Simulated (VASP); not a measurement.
Here is a VASP 6.6.1 calculation.

File INCAR:

```
PREC = Accurate
ENCUT = 600
EDIFF = 1E-6
ISMEAR = 0
SIGMA = 0.1
LREAL = F
LASPH = T
NELM = 120
ALGO = Normal
ISIF = 2
LWAVE = F
LCHARG = T
GGA = PE
LELF = T
LVHAR = T
NBANDS = 11
GGA_COMPAT = F
```

Contents of KPOINTS:

```
Automatic mesh
0
Gamma
  4 4 4
```

File POSCAR:

```
MgSe
1.0
    0.0000000000      2.9983249297      2.9983249297
    2.9983249297      0.0000000000      2.9983249297
    2.9983249297      2.9983249297      0.0000000000
Mg Se
1 1
Direct
    0.0000000000      0.0000000000      0.0000000000
    0.2500000000      0.2500000000      0.2500000000
```

Potentials or basis: VASP PAW PBE potentials, release 64 (Mg, Se).

The run is started by

```bash
$ cat potpaw_PBE.64/Mg/POTCAR potpaw_PBE.64/Se/POTCAR > POTCAR
$ mpirun -np 1 vasp_std > vasp.out
```

**Question.** Predict the band gap on the k mesh.

**Answer.** 2.53 eV, direct.

**Question.** Estimate the pressure.

**Answer.** 0.0 GPa.

Caveat: the k points lie up to 0.45 Å⁻¹ apart.

The PBE single point behind this (2 atoms in its input) took 10 s (wall time) on one MPI rank of AMD EPYC 7R13 (Zen 3). The host was shared, so the time is rough.
